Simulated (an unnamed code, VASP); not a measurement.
SnO2 in VASP and in the unnamed code

INCAR

```
PREC = Accurate
ENCUT = 600
EDIFF = 1E-6
ISMEAR = 0
SIGMA = 0.01
LREAL = F
LASPH = T
NELM = 120
ALGO = Normal
ISIF = 2
LWAVE = F
LCHARG = F
GGA = PS
NBANDS = 35
GGA_COMPAT = F
```

KPOINTS

```
Automatic mesh
0
Gamma
  8 8 3
```

The input POSCAR:

```
SnO2
1.0
    3.2305800000      0.0000000000      0.0000000000
   -1.6152900000      2.7977643490      0.0000000000
    0.0000000000      0.0000000000     10.7905600000
Sn O
2 4
Direct
    0.0000000000      0.0000000000      0.5000000000
    0.0000000000      0.0000000000      0.0000000000
    0.6666666667      0.3333333333      0.4058600000
    0.3333333333      0.6666666667      0.5941400000
    0.3333333333      0.6666666667      0.9058600000
    0.6666666667      0.3333333333      0.0941400000
```

Input for the unnamed code:

```yaml
crystal:
  lattice:
    a: 3.23058
    b: 3.23058
    c: 10.79056
    alpha: 90.0
    beta: 90.0
    gamma: 120.0
  space_group: 194
  atoms:
    - { symbol: Sn, position: [0.0, 0.0, 0.5] }
    - { symbol: O, position: [0.6666666666666666, 0.3333333333333333, 0.40586] }
basis:
  ecutwfc: 750.0
kpoints:
  mp_grid:
    grid: [8, 8, 3]
    shift: [0.0, 0.0, 0.0]
hamiltonian:
  xc: pbesol
scf:
  max_iter: 150
  lower_state_search: "off"
  occupations:
    method: fixed
output:
  stress: true
```

Alike in both runs: task single point; functional PBEsol; k mesh 8 × 8 × 3; no spin polarisation.

|  | VASP | unnamed code |
| --- | --- | --- |
| version | VASP 6.6.1 | unnamed code |
| potentials or method | VASP PAW PBE potentials, release 64 (Sn_d, O), cutoff 600 eV | plane waves, PAW |
| occupations | gaussian, width 0.01 eV | fixed |
| valence electrons in the cell | 52 | 52 |

The unnamed code gave:

- pressure (GPa): -4.3
- traceless stress, the component that is largest in VASP (GPa): 2.33

**Question.** What did VASP give for the same quantities?

**Answer.** Pressure (GPa): -3.9; traceless stress, the component that is largest in VASP (GPa): 2.01.

VASP's potentials were made for PBE, not for PBEsol.
